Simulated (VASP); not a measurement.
# W (I4/mmm) in VASP: further runs, part 2 of 2

VASP 6.6.1.

### 3 Single point, PBEsol (strain +0.000 along x and y, +0.040 along z)

Input file INCAR:

```
  PREC = Accurate
  ENCUT = 500
  EDIFF = 1E-6
  ISMEAR = 0
  SIGMA = 0.15
  LREAL = F
  LASPH = T
  NELM = 120
  ALGO = Normal
  ISIF = 2
  LWAVE = F
  LCHARG = F
  GGA = PS
  NBANDS = 13
  GGA_COMPAT = F
```

Input file KPOINTS:

```
regular mesh
0
Gamma
  20 20 20
```

Input file POSCAR:

```
W
1.0
   -1.5973000000      1.5973000000      1.6611920000
    1.5973000000     -1.5973000000      1.6611920000
    1.5973000000      1.5973000000     -1.6611920000
W
1
Direct
    0.0000000000      0.0000000000      0.0000000000
```

Potentials or basis: VASP PAW PBE potentials, release 64 (W_sv).

Command:

```
cat potpaw_PBE.64/W_sv/POTCAR > POTCAR
mpirun -np 1 vasp_std > vasp.out
```

OUTCAR:

```text
PREC = Accurate
   ENCUT = 500
   EDIFF = 1E-6
   ISMEAR = 0
   LREAL = F
   LASPH = T
   NELM = 120
   ISIF = 2
   GGA = PS

 ion  position               nearest neighbor table
   1  0.000  0.000  0.000-

  LATTYP: Found a body centered tetragonal cell.
 ALAT       =     3.1946000000
 C/A-ratio  =     1.0400000000

  Lattice vectors:

 A1 = (  -1.5973000000,   1.5973000000,   1.6611920000)
 A2 = (   1.5973000000,  -1.5973000000,   1.6611920000)
 A3 = (   1.5973000000,   1.5973000000,  -1.6611920000)

Analysis of symmetry for initial positions (statically):
=====================================================================
 Subroutine PRICEL returns:
 Original cell was already a primitive cell.

 Routine SETGRP: Setting up the symmetry group for a
 body centered tetragonal supercell.

 Subroutine GETGRP returns: Found 16 space group operations
 (whereof 16 operations were pure point group operations)
 out of a pool of 16 trial point group operations.

The static configuration has the point symmetry D_4h.

Analysis of symmetry for dynamics (positions and initial velocities):
=====================================================================
 Subroutine PRICEL returns:
 Original cell was already a primitive cell.

 Routine SETGRP: Setting up the symmetry group for a
 body centered tetragonal supercell.

 Subroutine GETGRP returns: Found 16 space group operations
 (whereof 16 operations were pure point group operations)
 out of a pool of 16 trial point group operations.

The dynamic configuration has the point symmetry D_4h.

 Subroutine INISYM returns: Found 16 space group operations
 (whereof 16 operations are pure point group operations),
 and found     1 'primitive' translations

----------------------------------------------------------------------------------------

                                     Primitive cell

  volume of cell :      16.9532

  direct lattice vectors                    reciprocal lattice vectors
    -1.597300000  1.597300000  1.661192000     0.000000000  0.313028235  0.300988688
     1.597300000 -1.597300000  1.661192000     0.313028235  0.000000000  0.300988688
     1.597300000  1.597300000 -1.661192000     0.313028235  0.313028235  0.000000000

  length of vectors
     2.803978146  2.803978146  2.803978146     0.434258985  0.434258985  0.442688776

  position of ions in fractional coordinates (direct lattice)
     0.000000000  0.000000000  0.000000000

  ion indices of the primitive-cell ions
   primitive index   ion index
                 1           1

----------------------------------------------------------------------------------------

 KPOINTS: regular mesh

Automatic generation of k-mesh.
 Grid dimensions read from file:
 generate k-points for:   20   20   20

 Generating k-lattice:

  Cartesian coordinates                     Fractional coordinates (reciprocal lattice)
     0.000000000  0.015651412  0.015049434     0.050000000  0.000000000 -0.000000000
     0.015651412  0.000000000  0.015049434     0.000000000  0.050000000 -0.000000000
     0.015651412  0.015651412  0.000000000     0.000000000  0.000000000  0.050000000

  Length of vectors
     0.021712949  0.021712949  0.022134439

  Shift w.r.t. Gamma in fractional coordinates (k-lattice)
     0.000000000  0.000000000  0.000000000

 Subroutine IBZKPT returns following result:
 ===========================================

 Found    641 irreducible k-points:

 Following reciprocal coordinates:
            Coordinates               Weight
  0.000000  0.000000  0.000000      1.000000
  0.050000 -0.000000  0.000000      8.000000
  0.100000  0.000000  0.000000      8.000000
  0.150000  0.000000  0.000000      8.000000
  0.200000  0.000000  0.000000      8.000000
  0.250000  0.000000 -0.000000      8.000000
[... 16 lines left out ...]
 -0.400000  0.050000  0.000000     16.000000
 -0.350000  0.050000  0.000000     16.000000
 [... further k-points ...]
   k-points           NKPTS =    641   k-points in BZ     NKDIM =    641   number of bands    NBANDS=     13
   number of dos      NEDOS =    301   number of ions     NIONS =      1
   total plane-waves  NPLWV =   8000
   dimension x,y,z NGX =    20 NGY =   20 NGZ =   20
   dimension x,y,z NGXF=    40 NGYF=   40 NGZF=   40
   ions per type =               1
   NGX,Y,Z   is equivalent  to a cutoff of  11.86, 11.86, 11.86 a.u.
   NGXF,Y,Z  is equivalent  to a cutoff of  23.72, 23.72, 23.72 a.u.
 SYSTEM =  unknown system
   PREC   = accura    normal or accurate (medium, high low for compatibility)
   ISTART =      0    job   : 0-new  1-cont  2-samecut
   ICHARG =      2    charge: 1-file 2-atom 10-const
   ISPIN  =      1    spin polarized calculation?
   LNONCOLLINEAR =      F non collinear calculations
   LSORBIT =      F    spin-orbit coupling
   LASPH  =      T    aspherical Exc in radial PAW
   ENCUT  =  500.0 eV  36.75 Ry    6.06 a.u.   5.11  5.11  5.11*2*pi/ulx,y,z
   NELM   =    120;   NELMIN=  2; NELMDL= -5     # of ELM steps
   EDIFF  = 0.1E-05   stopping-criterion for ELM
   LREAL  =      F    real-space projection
   EDIFFG = 0.1E-04   stopping-criterion for IOM
   NSW    =      0    number of steps for IOM
   IBRION =     -1    ionic relax: 0-MD 1-quasi-New 2-CG
   NFREE  =      0    steps in history (QN), initial steepest desc. (CG)
   ISIF   =      2    stress and relaxation
   ISYM   =      2    0-nonsym 1-usesym 2-fastsym
   POTIM  = 0.5000    time-step for ionic-motion
   TEBEG  =    0.0;   TEEND  =   0.0 temperature during run
   PSTRESS=    0.0 pullay stress
   NELECT =      14.0000    total number of electrons
   NUPDOWN=      -1.0000    fix difference up-down
   EMIN   =  10.00;   EMAX   =-10.00  energy-range for DOS
   EFERMI =   0.00;   METHOD = LEGACY
   ISMEAR =     0;   SIGMA  =   0.15  broadening in eV -4-tet -1-fermi 0-gaus
   EFERMI_NEDOS =   21; number of points for ismear=-14 and -15
   IALGO  =     38    algorithm
   IMIX   =      4    mixing-type and parameters
     AMIX     =   0.40;   BMIX     =  1.00
     AMIX_MAG =   1.60;   BMIX_MAG =  1.00
  volume/ion in A,a.u.               =      16.95       114.41
  Fermi-wavevector in a.u.,A,eV,Ry     =   1.535913  2.902454 32.096528  2.359028
  Thomas-Fermi vector in A             =   2.642635
   LORBIT       =      0    0 simple, 1 ext, 2 COOP (PROOUT), +10 PAW based schemes
   GGA     = PS    functional components
   LHFCALC =     F    Hartree Fock is set to
   AEXX    =    0.0000 exact exchange contribution
   IVDW    =     0    specifies the selected vdW correction
   LEPSILON=     F    determine dielectric tensor
   LRPA    =     F    only Hartree local field effects (RPA)
 non-spin polarized calculation
 Gauss-broadening in eV      SIGMA  =   0.15
  energy-cutoff  :      500.00
  volume of cell :       16.95
 maximum number of plane-waves:       446
   NGX = 11   NGY = 11   NGZ = 11

 number of electron      13.9999999 magnetization

 Free energy of the ion-electron system (eV)
  ---------------------------------------------------
  ext. energy  EPLUGINS =         0.00000000
  ---------------------------------------------------
  free energy    TOTEN  =       -13.70963158 eV

  energy without entropy =      -13.70482042  energy(sigma->0) =      -13.70722600

 E-fermi :  10.3447     XC(G=0): -13.3843

 val. band max:       10.3301198501   @ k =  -0.3000   0.3000   0.2000
 cond. band min:      10.3521861746   @ k =  -0.2000   0.3500   0.2000
 fundamental gap:      0.0220663245
 Fermi energy:        10.3447284492

 k-point     1 :       0.0000    0.0000    0.0000
  band No.  band energies     occupation
      1     -63.9136      2.00000
      2     -27.5693      2.00000
      3     -27.5538      2.00000
      4     -27.5538      2.00000
      5       1.0539      2.00000
      6       9.0620      2.00000
      7       9.0620      2.00000
      8       9.5254      2.00000
      9      12.0804      0.00000
     10      12.6903      0.00000
     11      24.2626      0.00000
     12      24.9665      0.00000
     13      24.9665      0.00000
[... 353 lines left out ...]
 k-point    24 :      -0.3500    0.0500    0.0000
  band No.  band energies     occupation
      1     -63.8409      2.00000
      2     -28.3305      2.00000
      3     -27.7974      2.00000
      4     -27.5722      2.00000
      5       4.2069      2.00000
      6       7.7139      2.00000
      7       8.6688      2.00000
      8      11.7826      0.00000
      9      12.9308      0.00000
     10      13.3930      0.00000
     11      23.5049      0.00000
     12      23.5852      0.00000
     13      30.1882      0.00000

 [... further k-points ...]

------------------------ aborting loop because EDIFF is reached ----------------------------------------

  FORCE on cell =-STRESS in cart. coord.  units (eV):
  Direction    XX          YY          ZZ          XY          YZ          ZX
  --------------------------------------------------------------------------------------
  -------------------------------------------------------------------------------------
  Total       -1.8087311     -1.8087311     -2.9702196      0.0000000     -0.0000000      0.0000000
  in kB     -170.9353116   -170.9353116   -280.7025321      0.0000000     -0.0000000      0.0000000
  external PRESSURE =    -207.5243851 kB  Pullay stress =       0.0000000 kB

 VOLUME and BASIS-vectors are now :
 -----------------------------------------------------------------------------
  energy-cutoff  :      500.00
  volume of cell :       16.95
      direct lattice vectors                 reciprocal lattice vectors
    -1.597300000  1.597300000  1.661192000     0.000000000  0.313028235  0.300988688
     1.597300000 -1.597300000  1.661192000     0.313028235  0.000000000  0.300988688
     1.597300000  1.597300000 -1.661192000     0.313028235  0.313028235  0.000000000

 POSITION                                       TOTAL-FORCE (eV/Angst)
 -----------------------------------------------------------------------------------
      0.00000      0.00000      0.00000        -0.000000     -0.000000      0.000000
 -----------------------------------------------------------------------------------
    total drift:                                0.000000     -0.000000      0.000000

  FREE ENERGIE OF THE ION-ELECTRON SYSTEM (eV)
  ---------------------------------------------------
  free  energy   TOTEN  =       -13.7096315840 eV

  energy  without entropy=      -13.7048204188  energy(sigma->0) =      -13.70722600
```

OSZICAR:

```text
N       E                     dE             d eps       ncg     rms          rms(c)
DAV:   1     0.821594972582E+02    0.82159E+02   -0.73244E+03 16740   0.118E+03
DAV:   2    -0.128316790464E+02   -0.94991E+02   -0.91292E+02 18911   0.310E+02
DAV:   3    -0.144608250345E+02   -0.16291E+01   -0.16233E+01 18266   0.394E+01
DAV:   4    -0.144677871433E+02   -0.69621E-02   -0.69619E-02 18326   0.285E+00
DAV:   5    -0.144678485099E+02   -0.61367E-04   -0.61366E-04 18556   0.253E-01    0.191E+01
DAV:   6    -0.138630725513E+02    0.60478E+00   -0.52407E-01 17226   0.930E+00    0.706E+00
DAV:   7    -0.137151953882E+02    0.14788E+00   -0.24039E-01 18556   0.593E+00    0.780E-01
DAV:   8    -0.137097367395E+02    0.54586E-02   -0.44872E-03 16971   0.880E-01    0.888E-02
DAV:   9    -0.137096318078E+02    0.10493E-03   -0.13501E-04 19281   0.132E-01    0.416E-02
DAV:  10    -0.137096315840E+02    0.22387E-06   -0.88299E-06 17276   0.383E-02
   1 F= -.13709632E+02 E0= -.13707226E+02  d E =-.481117E-02
```

stdout:

```text
POSCAR found type information on POSCAR W
 POSCAR found :  1 types and       1 ions
 scaLAPACK will be used
 -----------------------------------------------------------------------------
|                                                                             |
|                                                                             |
|     You enforced a specific xc type in the INCAR file but a different       |
|     I HOPE YOU KNOW WHAT YOU ARE DOING!                                     |
|                                                                             |
 -----------------------------------------------------------------------------

 LDA part: xc-table for (Slater+PW92), standard interpolation
 POSCAR, INCAR and KPOINTS ok, starting setup
 FFT: planning ... GRIDC
 FFT: planning ... GRID_SOFT
 FFT: planning ... GRID
 WAVECAR not read
 entering main loop
```

Wall time 92 s (1 thread of Intel Xeon (Emerald Rapids), shared host); peak memory 0.23 GiB.

Results:

| Item | Value |
| --- | --- |
| Free energy | -13.7096 eV |
| Pressure | -20.8 GPa |
| Band gap on the k mesh | zero (bands 7 and 8 overlap by 5.48 eV) |

Caveat: the cell differs from its parent crystal (strain +0.000 along x and y, +0.040 along z); the stress differs along the axes, from -28 to -17 GPa; the PAW data sets were made with another functional, which shifts forces and pressure a little; spin-orbit coupling is left out, which moves the levels of the heavy elements.

The gap in the log of VASP goes by the Fermi energy; the results here count the filled bands.